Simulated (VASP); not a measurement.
Rb: single point with LDA

Rb:

```
Rb
1.0
     5.00195    0.00000    0.00000
    -2.50097    4.33182    0.00000
     0.00000    0.00000    8.29894
Rb
2
Direct
  0.33333 0.66667 0.25000
  0.66667 0.33333 0.75000
```

This isn't the form of Rb at room conditions, which is bcc.

```json
{
 "Program": "VASP 6.6.1",
 "Task": "single point",
 "Functional": "LDA",
 "Potentials or basis": "VASP PAW LDA potentials, release 64 (Rb_sv)",
 "Cutoff": "500 eV",
 "k mesh": "5 × 5 × 3",
 "Occupations": "fermi-dirac, width 0.05 eV",
 "Spin": "no spin polarisation",
 "Dipole correction": "no",
 "Further INCAR settings": "ALGO = Normal; EDIFF = 1e-06; NBANDS = 16"
}
```

```json
{"Pressure": "-0.4 GPa", "Band gap on the k mesh": "zero (bands 9 and 10 overlap by 1.40 eV)"}
```

Levels at points of the mesh, in eV from the Fermi level:
```tsv
k point	band 6	band 7	band 8	band 9	band 10	band 11	band 12	band 13
(0.00, 0.00, 0.00)	-12.98	-12.97	-12.97	-2.09	-0.05	0.60	3.32	3.35
```

It took 20 s on 1 thread of Intel Xeon 8481C, on a shared host, peak memory 0.21 GiB.
